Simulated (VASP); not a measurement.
Input of a VASP 6.6.1 run:

The input INCAR:

```
SYSTEM = Al12O
PREC = Accurate ; ENCUT = 520
EDIFF = 1E-7 ; ISMEAR = 0
SIGMA = 0.1 ; LREAL = .False.
LASPH = .True. ; NELM = 100
ALGO = Normal ; ISIF = 2
LWAVE = .False. ; LCHARG = .False.
LDIPOL = .True. ; IDIPOL = 3
DIPOL = 0.5 0.5 0.321 ; GGA = CA
NBANDS = 33
```

Contents of KPOINTS:

```
regular mesh
0
Gamma
  5 5 1
  0 0 0
```

The input POSCAR:

```
Al12O
1.0
    5.6336864732      0.0000000000      0.0000000000
    0.0000000000      5.6336864732      0.0000000000
    0.0000000000      0.0000000000     19.6042971194
Al O
12 1
Direct
    0.2500000000      0.2500000000      0.2040368994
    0.2500000000      0.7500000000      0.2040368994
    0.7500000000      0.2500000000      0.2040368994
    0.7500000000      0.7500000000      0.2040368994
    0.0000000000      0.0000000000      0.3086956408
    0.0000000000      0.5000000000      0.3086956408
    0.5000000000      0.0000000000      0.3086956408
    0.5000000000      0.5000000000      0.3086956408
    0.2500000000      0.2500000000      0.4133939141
    0.2500000000      0.7500000000      0.4133939141
    0.7500000000      0.2500000000      0.4133939141
    0.7500000000      0.7500000000      0.4133939141
    0.4166666667      0.4166666667      0.4649486170
```

Potentials or basis: VASP PAW LDA potentials, release 64 (Al, O).

Launch:

```bash
$ cat potpaw_LDA.64/Al/POTCAR potpaw_LDA.64/O/POTCAR > POTCAR
$ mpirun -np 1 vasp_std > vasp.out
```

Question: What does it give for the band gap on the k mesh?

Answer: Zero (bands 21 and 22 overlap by 0.85 eV).

Question: Estimate the largest force.

Answer: 2.075 eV/Å.

Forces on the atoms (eV/Å):
```
Al   0.014  0.014  0.045
Al   0.006  0.016  0.050
Al   0.016  0.006  0.050
Al  -0.020 -0.020  0.021
Al  -0.047 -0.047 -0.213
Al   0.076  0.083  0.045
Al   0.083  0.076  0.045
Al   0.081  0.081 -0.215
Al  -1.344 -1.344 -0.832
Al   0.285 -0.588  0.455
Al  -0.588  0.285  0.455
Al   0.250  0.250 -0.027
O    1.190  1.190  0.121
```

The LDA single point behind this (13 atoms in its input) took 6.2 min on one MPI rank of Intel Xeon Platinum 8259CL (Skylake/Cascade Lake). The host was shared, so the time is rough.
